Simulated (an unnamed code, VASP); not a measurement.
## TaN in VASP and in the unnamed code

File INCAR:

```
ALGO = Normal
EDIFF = 1E-6
ENCUT = 700
GGA_COMPAT = False
ISIF = 2
ISMEAR = 0
LASPH = True
LCHARG = False
LMAXMIX = 4
LORBIT = 11
LORBMOM = True
LREAL = False
LSORBIT = True
LWAVE = False
MAGMOM = 0 0 0 0 0 0
NBANDS = 30
NELM = 200
PREC = Accurate
SIGMA = 0.05
```

File KPOINTS:

```
k-points
0
Gamma
  8 8 8
```

POSCAR

```
TaN
1.0
    0.0000000000      2.2147289931      2.2147289931
    2.2147289931      0.0000000000      2.2147289931
    2.2147289931      2.2147289931      0.0000000000
Ta N
1 1
Direct
    0.5000000000      0.5000000000      0.5000000000
    0.0000000000      0.0000000000      0.0000000000
```

Input for the unnamed code:

```yaml
crystal:
  lattice:
    - [0.0, 2.2147289931, 2.2147289931]
    - [2.2147289931, 0.0, 2.2147289931]
    - [2.2147289931, 2.2147289931, 0.0]
  atoms:
    - { symbol: Ta, position: [0.5, 0.5, 0.5] }
    - { symbol: "N", position: [0.0, 0.0, 0.0] }
basis:
  ecutwfc: 420
  ecutrho_ratio: 4
kpoints:
  mp_grid: { grid: [8, 8, 8] }
hamiltonian:
  xc: lda
scf:
  occupations: { method: gaussian, width: 0.05 }
output:
  forces: true
  stress: true
  eigenvalues: true
  populations: true
  topological_invariants: true
magnetization:
  noncollinear: true
  spin_orbit: true
```

Alike in both runs: task single point; functional LDA; k mesh 8 × 8 × 8; occupations gaussian, width 0.05 eV; non-collinear spin, spin-orbit coupling.

|  | VASP | unnamed code |
| --- | --- | --- |
| version | VASP 6.6.1 | unnamed code |
| potentials or method | VASP PAW LDA potentials, release 64 (Ta_sv_GW, N) | plane waves, PAW |
| plane-wave cutoff (eV) | 700 | 420 |
| valence electrons in the cell | 18 | 18 |

The unnamed code gave:

| Quantity | Value |
| --- | --- |
| pressure (GPa) | -18.3 |

Estimate VASP's values.

pressure (GPa): -17.1.

LDA's correlation is that of Perdew and Zunger in VASP and of Perdew and Wang (1992) in the unnamed code.

Run times:

|  | VASP | unnamed code |
| --- | --- | --- |
| wall time | not given | 34 s |
| run on | 1 core | 4 threads |
| processor | Intel Xeon Platinum 8259CL (Skylake/Cascade Lake) | Arm Neoverse V2 |
| launch command | `mpirun -np 1 vasp_ncl > vasp.out` | `dft run input.yaml --threads 4 --pin off --max-ram 9216MiB --backend cpu --events-out ev --progress --plain --runs-dir out` |

Each time is that of a single run on a host shared with other jobs, which can slow it. A run may also have computed things that aren't shown. The unnamed code was a development build.
